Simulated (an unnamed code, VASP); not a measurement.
## Two plane-wave programs on Si

```
Si
1.0
     0.00000   -2.73476   -2.73476
     0.00000    2.73476   -2.73476
     5.46952    0.00000    0.00000
Si
4
Direct
  0.50595 0.52191 0.00000
  0.99405 0.97809 0.50000
  0.00595 0.47809 0.25000
  0.49405 0.02191 0.75000
```

Change from the starting cell: mode 4 frozen in at -0.088 Å, equal normal strain along x, y and z +0.0000.

Alike in both runs: task single point; functional PBE; k mesh 8 × 8 × 6; occupations gaussian, width 0.05 eV; no spin polarisation.

|  | VASP | unnamed code |
| --- | --- | --- |
| version | VASP 6.6.1 | unnamed code |
| potentials or method | VASP PAW PBE potentials, release 64 (Si) | scalar-relativistic, plane waves, PAW |
| plane-wave cutoff (eV) | 520 | 420 |
| valence electrons in the cell | 16 | 16 |

```csv
,VASP,unnamed code,unnamed code less VASP
gap on the k mesh at the Fermi level (eV),0.60,0.60,-0.002
least direct gap on the mesh (eV),0.73,0.73,-0.001
pressure (GPa),-0.3,-0.3,+0.06
"traceless stress, the component that is largest in VASP (GPa)",-0.10,-0.11,-0.002
rms of the force components (eV/Å),0.121,0.120,-0.0007
```

Atom by atom the forces differ by 0.001 eV/Å (rms over components). With one functional, cell and mesh, what is left measures potentials, basis and numerics.

How long it took:

|  | VASP | unnamed code |
| --- | --- | --- |
| wall time | not given | 19 s |
| run on | 1 core | 1 thread |
| processor | AMD EPYC 9R45 (Zen 5) | Arm Neoverse N1 |
| launch command | `mpirun -np 1 vasp_std > vasp.out` | `dft run input.yaml --threads 1 --pin off --max-ram 2048MiB --backend cpu --events-out ev --progress --plain --runs-dir out` |

Each time is that of a single run on a shared host, so it is rough. A time includes anything else that the run computed. The unnamed code was a development build.
